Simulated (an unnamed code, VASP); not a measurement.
**One calculation of C, two programs**

```
C
1.0
     7.41000    0.00000    0.00000
    -3.70500    6.41725    0.00000
     0.00000    0.00000    6.79000
C
35
Direct
  0.00000 0.33333 0.00000
  0.00000 0.66667 0.00000
  0.33333 0.00000 0.00000
  0.33333 0.33333 0.00000
  0.33333 0.66667 0.00000
  0.66667 0.00000 0.00000
  0.66667 0.33333 0.00000
  0.66667 0.66667 0.00000
  0.00000 0.00000 0.50000
  0.00000 0.33333 0.50000
  0.00000 0.66667 0.50000
  0.33333 0.00000 0.50000
  0.33333 0.33333 0.50000
  0.33333 0.66667 0.50000
  0.66667 0.00000 0.50000
  0.66667 0.33333 0.50000
  0.66667 0.66667 0.50000
  0.11111 0.22222 0.00500
  0.11111 0.55556 0.00500
  0.11111 0.88889 0.00500
  0.44444 0.22222 0.00500
  0.44444 0.55556 0.00500
  0.44444 0.88889 0.00500
  0.77778 0.22222 0.00500
  0.77778 0.55556 0.00500
  0.77778 0.88889 0.00500
  0.22222 0.11111 0.50500
  0.22222 0.44444 0.50500
  0.22222 0.77778 0.50500
  0.55556 0.11111 0.50500
  0.55556 0.44444 0.50500
  0.55556 0.77778 0.50500
  0.88889 0.11111 0.50500
  0.88889 0.44444 0.50500
  0.88889 0.77778 0.50500
```

Alike in both runs: task electric field gradients; functional PBE; k mesh 3 × 3 × 3; collinear spin.

|  | VASP | unnamed code |
| --- | --- | --- |
| version | VASP 6.6.1 | unnamed code |
| potentials or method | VASP PAW PBE potentials, release 64 (C) | plane-wave PAW, scalar-relativistic |
| plane-wave cutoff (eV) | 520 | 420 |
| occupations | methfessel-paxton of order 1, width 0.01 eV | cold, width 0.01 eV |
| valence electrons in the cell | 140 | 140 |

|  | VASP | unnamed code | unnamed code less VASP |
| --- | --- | --- | --- |
| pressure (GPa) | -2.4 | -2.2 | +0.11 |
| traceless stress, the component that is largest in VASP (GPa) | 4.97 | 4.92 | -0.054 |
| rms of the force components (eV/Å) | 0.658 | 0.613 | -0.0454 |
| net moment per atom (μB) | 0.00 | 0.04 | +0.033 |
| size of the moment on the site where the two differ most (μB) | 0.03 | 0.15 | +0.119 |
| size of Vzz on the site where it differs most (V/Å²) | 41.6 | 25.7 | -15.96 |

Site moments also hang on the region over which each program counts them. Atom by atom the forces differ by 0.094 eV/Å (rms over components). The unnamed code's warnings: stability check not made.

How long it took:

- unnamed code: 72 s of wall time on 1 thread of an Intel Xeon Platinum 8488C (Sapphire Rapids), started by `dft run input.yaml --threads 1 --pin off --max-ram 3072MiB --backend cpu --events-out ev --progress --plain --runs-dir out`.

Each run was timed once on a shared host, so it is rough. A run may also have computed things that aren't shown. The unnamed code was a development build.
